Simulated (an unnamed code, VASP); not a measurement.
**One calculation of Hg, two programs**

File INCAR:

```
PREC     = Accurate       # precision mode
ENCUT    = 520            # plane-wave cutoff, eV
EDIFF    = 1E-6           # SCF threshold, eV
ISMEAR   = 0              # smearing method
SIGMA    = 0.2            # smearing width, eV
LREAL    = F              # projectors in reciprocal space
LASPH    = T              # aspherical terms in the spheres
NELM     = 60             # most SCF steps
ALGO     = Normal         # electronic algorithm
ISIF     = 2              # what is computed and relaxed
LWAVE    = F              # write WAVECAR
LCHARG   = F              # write CHGCAR
GGA      = CA             # functional
NBANDS   = 12             # bands
```

The input KPOINTS:

```
Automatic mesh
0
Gamma
  11 11 11
```

Contents of POSCAR:

```
Hg
1.0
    1.7463233735      1.0082402698      2.1478810803
   -1.7463233735      1.0082402698      2.1478810803
    0.0000000000     -2.0164805396      2.1478810803
Hg
1
Direct
    0.0000000000      1.0000000000      0.0000000000
```

Input for the unnamed code:

```yaml
crystal:
  lattice:
    - [1.7463233735, 1.0082402698, 2.1478810803]
    - [-1.7463233735, 1.0082402698, 2.1478810803]
    - [0.0, -2.0164805396, 2.1478810803]
  atoms:
    - { symbol: Hg, position: [0.0, 1.0, 0.0] }
hamiltonian:
  xc: lda
  pseudopotentials:
    kind: paw
    paw:
      Hg: "pseudopotentials/Hg.paw"
basis:
  ecutwfc: 420
  fft_grid_basis: typed
kpoints:
  mp_grid: { grid: [11, 11, 11], shift: [0, 0, 0] }
magnetization:
  spin_polarized: false
scf:
  occupations: { method: gaussian, width: 0.2 }
  lower_state_search: "off"
output:
  stress: true
  write_density: true
  write_potential: true
  elf: true
  volumetric_format: npy
```

Alike in both runs: task single point; functional LDA; k mesh 11 × 11 × 11; occupations gaussian, width 0.2 eV; no spin polarisation.

```csv
,VASP,unnamed code
version,VASP 6.6.1,unnamed code
potentials or method,"VASP PAW LDA potentials, release 64 (Hg), cutoff 520 eV","plane waves (420 eV) with PAW, scalar-relativistic"
valence electrons in the cell,12,20
```

|  | VASP | unnamed code | unnamed code less VASP |
| --- | --- | --- | --- |
| pressure (GPa) | 0.8 | 0.0 | -0.74 |
| traceless stress, the component that is largest in VASP (GPa) | 0.34 | 0.01 | -0.330 |

LDA's correlation is that of Perdew and Zunger in VASP and of Perdew and Wang (1992) in the unnamed code. VASP's potentials hold 12 valence electrons a cell and the unnamed code's 20, so a difference there can come from the potentials and not from the codes.

Neither program's run includes spin-orbit coupling.

How long it took:

|  | unnamed code | VASP |
| --- | --- | --- |
| wall time | 1.3 s | not given |
| run on | 2 threads | 1 core |
| processor | Arm Neoverse V2 | Intel Xeon 8259CL |
| launch command | `dft run input.yaml --threads 2 --pin off --max-ram 5120MiB --backend cpu --events-out ev --progress --plain --runs-dir out` | `mpirun -np 1 vasp_std > vasp.out` |

Each run was timed once on a shared host, so it is rough. A run may also have computed things that aren't shown. The unnamed code was a development build.
